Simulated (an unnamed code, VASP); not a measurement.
# P: VASP beside the unnamed code

```
CELL_PARAMETERS angstrom
3.20163 0.00000 0.00000
0.00000 33.98561 0.00000
0.00000 0.00000 4.40048
ATOMIC_POSITIONS crystal
P 0.00000 0.97026 0.59215
P 0.00000 0.02974 0.40785
P 0.50000 0.02974 0.09215
P 0.50000 0.97026 0.90785
```

Change from the starting cell: strain -0.025 along x and y, -0.050 along z, atoms carried along.

Alike in both runs: task single point; functional PBEsol; k mesh 8 × 1 × 6; occupations gaussian, width 0.05 eV; no spin polarisation.

```csv
,VASP,unnamed code
version,VASP 6.6.1,unnamed code
potentials or method,"VASP PAW PBE potentials, release 64 (P)","scalar-relativistic, plane waves, PAW"
plane-wave cutoff (eV),520,420
valence electrons in the cell,20,20
```

|  | VASP | unnamed code | unnamed code less VASP |
| --- | --- | --- | --- |
| gap on the k mesh at the Fermi level (eV) | 0.65 | 0.63 | -0.019 |
| least direct gap on the mesh (eV) | 0.73 | 0.73 | -0.005 |
| rms of the force components (eV/Å) | 0.789 | 0.801 | +0.0121 |

VASP's potentials were made for PBE, not for PBEsol. Atom by atom the forces differ by 0.013 eV/Å (rms over components).

Time and hardware:

- unnamed code: 19 s of wall time on 1 thread of an Intel Xeon at 2.7 GHz, started by `dft run input.yaml --threads 1 --pin off --max-ram 2560MiB --backend cpu --events-out ev --progress --plain --runs-dir out`.

Each time is that of a single run on a shared host, so it is rough. A run may also have computed things that aren't shown. The unnamed code was a development build.
